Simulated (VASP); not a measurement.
# MnO2: single point with PBE

The system is MnO2.

```
Mn O
1.0
     2.90416    0.00000    0.00000
     0.00000    3.84481    0.00000
     0.00000    0.00000    6.16426
Mn O
2 4
Direct
  0.00000 0.00000 0.65670
  0.50000 0.50000 0.34330
  0.00000 0.50000 0.57820
  0.50000 0.00000 0.42180
  0.00000 0.50000 0.16243
  0.50000 0.00000 0.83757
```

```
Program                : VASP 6.6.1
Task                   : single point
Functional             : PBE
Potentials or basis    : VASP PAW PBE potentials, release 64 (Mn_pv, O)
Cutoff                 : 520 eV
k mesh                 : 12 × 10 × 6
Occupations            : gaussian, width 0.1 eV
Spin                   : no spin polarisation
Dipole correction      : no
Further INCAR settings : ALGO = Normal; EDIFF = 1e-06; NBANDS = 34
```

| Item | Value |
| --- | --- |
| Pressure | -15.4 GPa |
| Largest force | 2.786 eV/Å |
| Band gap on the k mesh | zero (bands 25 and 26 overlap by 0.40 eV) |

Forces on the atoms (eV/Å):
```
Mn   0.000  0.000  2.327
Mn   0.000  0.000 -2.327
O    0.000  0.000 -0.276
O    0.000  0.000  0.276
O    0.000  0.000  2.786
O    0.000  0.000 -2.786
```

Stress tensor (GPa, compression positive):
```
-19.42   0.00   0.00
  0.00 -10.81   0.00
  0.00   0.00 -16.02
```

Levels at points of the mesh, in eV from the Fermi level:
```
           k point  band 21  band 22  band 23  band 24  band 25  band 26  band 27  band 28  band 29  band 30
(0.00, 0.00, 0.00)    -2.54    -1.87    -0.92    -0.50    -0.09     0.08     0.73     1.15     1.28     1.66
(0.50, 0.00, 0.00)    -3.01    -3.01    -0.26    -0.26    -0.06    -0.06     0.44     0.44     1.07     1.07
(0.00, 0.50, 0.00)    -2.36    -2.36    -0.12    -0.12     0.00     0.00     0.31     0.31     2.57     2.57
(0.50, 0.50, 0.00)    -2.86    -2.86    -0.59    -0.59    -0.24    -0.24     0.69     0.69     2.20     2.20
(0.00, 0.00, 0.50)    -2.78    -1.90    -0.91    -0.50    -0.05     0.05     0.67     1.20     1.22     1.73
(0.50, 0.00, 0.50)    -3.14    -3.14    -0.26    -0.26    -0.09    -0.09     0.47     0.47     1.02     1.02
(0.00, 0.50, 0.50)    -2.02    -2.02    -0.15    -0.15     0.00     0.00     0.35     0.35     2.58     2.58
(0.50, 0.50, 0.50)    -2.63    -2.63    -0.62    -0.62    -0.21    -0.21     0.65     0.65     2.14     2.14
```

Wall time 2.7 min on 1 thread of Intel(R) Xeon(R) 6975P-C (Granite Rapids) (shared host), peak memory 0.4 GiB.

Caveat: the stress differs along the axes, from -19 to -11 GPa; the run has no spin polarisation; semilocal functionals often make such compounds metallic where correlation or magnetic order opens a gap, which also shifts bond lengths; forces of over 1 eV/Å act on the atoms, so gaps and moduli don't describe the material at rest. Spin polarisation is off, so any magnetic state and its effect on volume and gap are missing.
